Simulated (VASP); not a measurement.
# Ge (a cell with a defect) in VASP: relaxation of the atoms with PBEsol

Aim: the relaxation of the atoms of Ge (a cell with a defect) with PBEsol.

All numbers are computed with VASP 6.6.1; they aren't measurements. Logs are shortened: lines on timing, memory, paths and dates and some standing lists are left out, and cuts for length are marked.

## (1) The cell of the first run

The cell holds a defect, 17 atoms: a = 8.004 Å, b = 8.004 Å, c = 8.004 Å, α = 60.00°, β = 60.00°, γ = 60.00°.

## (2) Relaxation of the atoms, PBEsol

File INCAR:

```
SYSTEM = Ge
  PREC = Accurate
  ENCUT = 520
  EDIFF = 1E-6
  ISMEAR = -1
  SIGMA = 0.15
  LREAL = Auto
  LASPH = .TRUE.
  NELM = 60
  ALGO = Normal
  ISIF = 2
  LWAVE = .FALSE.
  LCHARG = .FALSE.
  GGA = PS
  IBRION = 2
  NSW = 45
  EDIFFG = -0.08
  KPAR = 2
```

File KPOINTS:

```
Automatic mesh
0
G
  2 2 2
  0 0 0
```

File POSCAR:

```
Ge
1.0
    0.0000000000      5.6600000000      5.6600000000
    5.6600000000      0.0000000000      5.6600000000
    5.6600000000      5.6600000000      0.0000000000
Ge
17
Direct
    0.0000000000      0.0000000000      0.0000000000
    0.1250000000      0.1250000000      0.1250000000
    0.0000000000      0.0000000000      0.5000000000
    0.1250000000      0.1250000000      0.6250000000
    0.0000000000      0.5000000000      0.0000000000
    0.1250000000      0.6250000000      0.1250000000
    0.0000000000      0.5000000000      0.5000000000
    0.1250000000      0.6250000000      0.6250000000
    0.5000000000      0.0000000000      0.0000000000
    0.6250000000      0.1250000000      0.1250000000
    0.5000000000      0.0000000000      0.5000000000
    0.6250000000      0.1250000000      0.6250000000
    0.5000000000      0.5000000000      0.0000000000
    0.6250000000      0.6250000000      0.1250000000
    0.5000000000      0.5000000000      0.5000000000
    0.6250000000      0.6250000000      0.6250000000
    0.8685653000      0.3757935000      0.3851272000
```

Potentials or basis: VASP PAW PBE potentials, release 64 (Ge_d).

On the command line:

```bash
cat potpaw_PBE.64/Ge_d/POTCAR > POTCAR
mpirun -np 4 vasp_std > vasp.out
```

OUTCAR:

```text
SYSTEM = Ge
   PREC = Accurate
   ENCUT = 520
   EDIFF = 1E-6
   ISMEAR = -1
   LREAL = Auto
   LASPH = .TRUE.
   NELM = 60
   ISIF = 2
   GGA = PS
   IBRION = 2
   NSW = 45
   EDIFFG = -0.08

 ion  position               nearest neighbor table
   1  0.000  0.000  0.000-   2 2.45   4 2.45   6 2.45  10 2.45
   2  0.125  0.125  0.125-   1 2.45   3 2.45   5 2.45   9 2.45  17 2.89
   3  0.000  0.000  0.500-   2 2.45   4 2.45   8 2.45  12 2.45  17 2.46
   4  0.125  0.125  0.625-   1 2.45   3 2.45   7 2.45  11 2.45  17 2.81
   5  0.000  0.500  0.000-   2 2.45   6 2.45   8 2.45  14 2.45  17 2.52
   6  0.125  0.625  0.125-   1 2.45   5 2.45   7 2.45  13 2.45  17 2.86
   7  0.000  0.500  0.500-  17 2.42   6 2.45   8 2.45  16 2.45   4 2.45
   8  0.125  0.625  0.625-   3 2.45   5 2.45   7 2.45  15 2.45
   9  0.500  0.000  0.000-   2 2.45  10 2.45  12 2.45  14 2.45
  10  0.625  0.125  0.125-   1 2.45   9 2.45  11 2.45  13 2.45
  11  0.500  0.000  0.500-   4 2.45  10 2.45  12 2.45  16 2.45
  12  0.625  0.125  0.625-   3 2.45   9 2.45  11 2.45  15 2.45  17 2.80
  13  0.500  0.500  0.000-   6 2.45  10 2.45  14 2.45  16 2.45
  14  0.625  0.625  0.125-   5 2.45   9 2.45  13 2.45  15 2.45  17 2.85
  15  0.500  0.500  0.500-  17 2.41  12 2.45  14 2.45  16 2.45   8 2.45
  16  0.625  0.625  0.625-   7 2.45  11 2.45  13 2.45  15 2.45  17 2.77
  17  0.869  0.376  0.385-  15 2.41   7 2.42   3 2.46   5 2.52  16 2.77  12 2.80   4 2.81  14 2.85
                             6 2.86   2 2.89

  LATTYP: Found a face centered cubic cell.
 ALAT       =    11.3200000000

  Lattice vectors:

 A1 = (   0.0000000000,   5.6600000000,   5.6600000000)
 A2 = (   5.6600000000,   0.0000000000,   5.6600000000)
 A3 = (   5.6600000000,   5.6600000000,   0.0000000000)

Analysis of symmetry for initial positions (statically):
=====================================================================
 Subroutine PRICEL returns:
 Original cell was already a primitive cell.

 Routine SETGRP: Setting up the symmetry group for a
 face centered cubic supercell.

 Subroutine GETGRP returns: Found  1 space group operations
 (whereof  1 operations were pure point group operations)
 out of a pool of 48 trial point group operations.

The static configuration has the point symmetry C_1 .

Analysis of symmetry for dynamics (positions and initial velocities):
=====================================================================
 Subroutine PRICEL returns:
 Original cell was already a primitive cell.

 Routine SETGRP: Setting up the symmetry group for a
 face centered cubic supercell.

 Subroutine GETGRP returns: Found  1 space group operations
 (whereof  1 operations were pure point group operations)
 out of a pool of 48 trial point group operations.

[... 125 lines left out ...]
   NUPDOWN=      -1.0000    fix difference up-down
   EMIN   =  10.00;   EMAX   =-10.00  energy-range for DOS
   EFERMI =   0.00;   METHOD = LEGACY
   ISMEAR =    -1;   SIGMA  =   0.15  broadening in eV -4-tet -1-fermi 0-gaus
   EFERMI_NEDOS =   21; number of points for ismear=-14 and -15
   IALGO  =     38    algorithm
   IMIX   =      4    mixing-type and parameters
     AMIX     =   0.40;   BMIX     =  1.00
     AMIX_MAG =   1.60;   BMIX_MAG =  1.00
  volume/ion in A,a.u.               =      21.33       143.96
  Fermi-wavevector in a.u.,A,eV,Ry     =   1.422681  2.688476 27.538462  2.024020
  Thomas-Fermi vector in A             =   2.543359
   LORBIT       =      0    0 simple, 1 ext, 2 COOP (PROOUT), +10 PAW based schemes
   GGA     = PS    functional components
   LHFCALC =     F    Hartree Fock is set to
   AEXX    =    0.0000 exact exchange contribution
   IVDW    =     0    specifies the selected vdW correction
   LEPSILON=     F    determine dielectric tensor
   LRPA    =     F    only Hartree local field effects (RPA)
 conjugate gradient relaxation of ions
 non-spin polarized calculation
  energy-cutoff  :      520.00
  volume of cell :      362.64
 maximum number of plane-waves:      9841
 NGX is ok and might be reduce to    60

--------------------------------------- Ionic step        1  -------------------------------------------

 number of electron     238.0000168 magnetization

 Free energy of the ion-electron system (eV)
  ---------------------------------------------------
  ext. energy  EPLUGINS =         0.00000000
  ---------------------------------------------------
  free energy    TOTEN  =       -79.54514751 eV

  energy without entropy =      -79.24385502  energy(sigma->0) =      -79.39450126

------------------------ aborting loop because EDIFF is reached ----------------------------------------

  FORCE on cell =-STRESS in cart. coord.  units (eV):
  Direction    XX          YY          ZZ          XY          YZ          ZX
  --------------------------------------------------------------------------------------
  -------------------------------------------------------------------------------------
  Total       17.0609862     17.0721066     17.0695277     -0.3767135      0.7490074      0.2343365
  in kB       75.3764058     75.4255361     75.4141425     -1.6643414      3.3091573      1.0353122
  external PRESSURE =      75.4053615 kB  Pullay stress =       0.0000000 kB
[... 242 lines left out ...]
--------------------------------------- Ionic step        6  -------------------------------------------

 number of electron     238.0000009 magnetization

 Free energy of the ion-electron system (eV)
  ---------------------------------------------------
  ext. energy  EPLUGINS =         0.00000000
  ---------------------------------------------------
  free energy    TOTEN  =       -79.83174166 eV

  energy without entropy =      -79.50999613  energy(sigma->0) =      -79.67086890

 E-fermi :   5.4259     XC(G=0): -10.4183

 val. band max:        5.2740657189   @ k =   0.0000   0.0000   0.0000
 cond. band min:       5.5508347278   @ k =   0.0000   0.0000   0.0000
 fundamental gap:      0.2767690088
 Fermi energy:         5.4259217810

 k-point     1 :       0.0000    0.0000    0.0000
  band No.  band energies     occupation
      1     -19.6166      2.00000
      2     -19.6162      2.00000
      3     -19.6144      2.00000
      4     -19.5708      2.00000
      5     -19.5708      2.00000
      6     -19.4056      2.00000
[... 1061 lines left out ...]
    130       9.4152      0.00000
    131       9.4217      0.00000
 [bands above 131 left out]

------------------------ aborting loop because EDIFF is reached ----------------------------------------

  FORCE on cell =-STRESS in cart. coord.  units (eV):
  Direction    XX          YY          ZZ          XY          YZ          ZX
  --------------------------------------------------------------------------------------
  -------------------------------------------------------------------------------------
  Total       15.8058570     15.8063273     15.8064261     -0.0142541      0.0181013      0.0171721
  in kB       69.8311735     69.8332514     69.8336881     -0.0629755      0.0799724      0.0758675
  external PRESSURE =      69.8327043 kB  Pullay stress =       0.0000000 kB
[... 32 lines left out ...]
  FREE ENERGIE OF THE ION-ELECTRON SYSTEM (eV)
  ---------------------------------------------------
  free  energy   TOTEN  =       -79.8317416605 eV

  energy  without entropy=      -79.5099961340  energy(sigma->0) =      -79.67086890

 reached required accuracy - stopping structural energy minimisation
```

Wall time 17 min (4 MPI ranks of Intel Xeon Platinum 8559C (Emerald Rapids), shared host); peak memory 0.42 GiB.

Results:

```
Free energy                  : -79.8317 eV
Energy gained by relaxing    : 16.9 meV/atom
Ionic steps                  : 6
Pressure after relaxing      : 7.0 GPa
Largest force after relaxing : 0.047 eV/Å
Band gap on the k mesh       : zero (bands 119 and 120 overlap by 0.48 eV)
```

Forces in eV/Å, atoms in the order of the input:
```
Ge  -0.003 -0.008  0.000
Ge  -0.012  0.007 -0.006
Ge   0.018 -0.001 -0.002
Ge   0.001  0.008  0.006
Ge   0.017  0.010 -0.012
Ge   0.009  0.011  0.010
Ge   0.007 -0.001 -0.013
Ge  -0.014 -0.002  0.006
Ge  -0.005 -0.001  0.008
Ge  -0.002  0.000  0.001
Ge   0.000  0.007 -0.006
Ge   0.003 -0.007 -0.008
Ge  -0.009 -0.006  0.007
Ge   0.010 -0.010 -0.012
Ge   0.008  0.011 -0.001
Ge   0.007 -0.002  0.000
Ge  -0.038 -0.016  0.021
```

Step by step:
```tsv
step	energy change (eV)	largest force (eV/Å)	pressure (GPa)
1	0.0000	1.2952	7.54
2	-0.2593	0.3077	7.04
3	-0.2706	0.3025	6.96
4	-0.2830	0.1225	6.95
5	-0.2839	0.1847	6.96
6	-0.2866	0.0465	6.98
```

Final structure:
```
Ge
1.0
     0.00000    5.66000    5.66000
     5.66000    0.00000    5.66000
     5.66000    5.66000    0.00000
Ge
17
Direct
  0.99745 0.00077 0.00119
  0.13041 0.11954 0.11962
  0.00276 0.99222 0.50231
  0.13074 0.11921 0.63093
  0.00199 0.50186 0.99420
  0.13052 0.63060 0.11953
  0.00320 0.50300 0.50269
  0.12350 0.62522 0.62730
  0.50056 0.00081 0.00123
  0.62514 0.12499 0.12476
  0.50091 0.00121 0.49690
  0.61905 0.11919 0.63096
  0.50067 0.49723 0.00138
  0.61928 0.63064 0.11951
  0.49069 0.50316 0.50283
  0.61895 0.63098 0.63108
  0.87274 0.37517 0.37871
```

Caveat: the k points lie up to 0.48 Å⁻¹ apart; the PAW data sets were made with another functional, which shifts forces and pressure a little; the relaxation stopped at a loose force limit of 0.08 eV/Å, so its end isn't a converged minimum.

The gap in the log of VASP goes by the Fermi energy; the results here count the filled bands.